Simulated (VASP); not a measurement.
**Ga14SiAs16 (a cell with a defect): single point with PBE**

Ga14SiAs16 (a cell with a defect):

```
Si Ga As
1.0
    -5.66497    5.66497   -5.66497
     5.66497    5.66497    5.66497
     5.66497   -5.66497   -5.66497
Si Ga As
1 14 16
Direct
  0.00229 0.00245 0.99081
  0.00116 0.25809 0.74278
  0.99045 0.48965 0.49931
  0.01778 0.77209 0.26576
  0.25801 0.00132 0.74290
  0.23946 0.48011 0.24349
  0.25614 0.75478 0.00163
  0.48931 0.99046 0.49929
  0.48005 0.23942 0.24341
  0.50632 0.50656 0.99555
  0.50048 0.73604 0.75117
  0.77210 0.01802 0.26590
  0.75472 0.25640 0.00161
  0.73584 0.50049 0.75103
  0.74378 0.74393 0.49550
  0.99784 0.99795 0.74470
  0.03443 0.26136 0.50639
  0.00011 0.50731 0.25342
  0.00184 0.75966 0.99706
  0.26100 0.03436 0.50632
  0.22347 0.22350 0.25195
  0.25368 0.50347 0.00406
  0.24880 0.74832 0.74828
  0.50713 0.00003 0.25344
  0.50338 0.25395 0.00406
  0.47008 0.47025 0.72593
  0.49330 0.73753 0.49595
  0.75954 0.00205 0.99717
  0.74809 0.24879 0.74810
  0.73739 0.49344 0.49586
  0.75544 0.75559 0.25365
```

| Property | Result |
| --- | --- |
| Program | VASP 6.6.1 |
| Task | single point |
| Functional | PBE |
| Potentials or basis | VASP PAW PBE potentials, release 64 (Si, Ga_d, As) |
| Cutoff | 400 eV |
| k mesh | 1 × 1 × 1 |
| Occupations | fermi-dirac, width 0.01 eV |
| Spin | no spin polarisation |
| Dipole correction | no |
| Charge | -2 |
| Further INCAR settings | LREAL = Auto; ALGO = Normal; EDIFF = 1e-06; NBANDS = 154; NELECT = 268.0 |

| Quantity | Value |
| --- | --- |
| Largest force | 0.038 eV/Å |

Forces in eV/Å, atoms in the order of the input:
```
Si  -0.016 -0.004  0.015
Ga  -0.001 -0.006 -0.002
Ga   0.003 -0.001  0.003
Ga  -0.004  0.001  0.007
Ga   0.000 -0.005  0.002
Ga   0.000  0.003  0.003
Ga   0.000 -0.003  0.003
Ga  -0.002  0.000 -0.002
Ga  -0.001  0.003  0.001
Ga   0.005  0.001 -0.005
Ga   0.006  0.002 -0.001
Ga  -0.006  0.000  0.005
Ga  -0.003 -0.005 -0.001
Ga   0.003  0.003 -0.005
Ga  -0.002  0.001  0.003
As   0.001  0.002 -0.001
As  -0.010  0.025 -0.018
As   0.010 -0.008  0.003
As  -0.011  0.000 -0.005
As   0.022  0.030  0.009
As   0.023 -0.013 -0.024
As  -0.002  0.007 -0.004
As  -0.013 -0.010  0.002
As  -0.002  0.000 -0.010
As   0.005  0.006 -0.003
As  -0.009 -0.027  0.006
As   0.005  0.000  0.003
As   0.006  0.007  0.011
As   0.002 -0.006  0.011
As  -0.007 -0.003 -0.003
As  -0.001  0.002 -0.003
```

Levels at points of the mesh, in eV from the Fermi level:
```
           k point  band 130  band 131  band 132  band 133  band 134  band 135  band 136  band 137  band 138  band 139
(0.00, 0.00, 0.00)     -1.08     -1.04     -0.32     -0.19     -0.15      0.15      0.85      0.86      0.88      1.01
```

It took 5.6 min on 1 thread of Intel Xeon 8481C (shared host), peak memory 0.56 GiB.

Caveat: the k points lie up to 0.78 Å⁻¹ apart; the cell carries a net charge on a neutralising background, which shifts energy and pressure; the cell is charged against a uniform background, so pressure and absolute levels hang on convention.
